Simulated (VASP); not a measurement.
Runs of VASP 6.6.1 on CaO. The structure is that of space group Fm-3m (No. 225), or close to it. The cells are those of the table. 

| task | cell | k mesh | gap on the mesh (eV) | pressure (GPa) |
| --- | --- | --- | --- | --- |
| single point | a = 3.107 Å, angles 60.0°, 2 atoms | 10 × 10 × 10 | 3.35 | (a) |
| single point | a = 3.185 Å, angles 60.0°, 2 atoms | 14 × 14 × 14 | 3.47 | 31.3 |
| relaxation of cell and atoms | relaxed to 100 GPa from a = 2.976 Å, angles 60.0°, 2 atoms | 14 × 14 × 14 | 3.05 | 100.0 |
| relaxation of cell and atoms | relaxed to 50 GPa from a = 3.107 Å, angles 60.0°, 2 atoms | 10 × 10 × 10 | (b) | 50.0 |
| relaxation of cell and atoms | relaxed to 75 GPa from a = 3.033 Å, angles 60.0°, 2 atoms | 14 × 14 × 14 | 3.20 | 75.0 |

Alike in all rows: level PBE+D3(BJ); potentials or basis VASP PAW PBE potentials, release 64 (Ca_sv, O); no spin polarisation; cutoff (eV) 600; smearing gaussian 0.02 eV.

**Question.** Estimate the missing entries.

**Answer.** (a) 51.7; (b) 3.36.

Caveats: the cell is relaxed towards a set pressure, so the run minimises the enthalpy, not the energy (at least some runs); the cell stands under pressure (at least some runs).

A k mesh can miss the band edges.

Wall-clock times with 2 atoms in the input: PBE+D3(BJ) single point (2 runs), 28 to 31 s each on one MPI rank of Intel Xeon 8481C; PBE+D3(BJ) cell relaxation (3 runs), 57 to 83 s each on one MPI rank of Intel Xeon (Emerald Rapids). Launch command: `mpirun -np 1 vasp_std > vasp.out`. This isn't a like-for-like benchmark. The hosts were shared with other jobs.
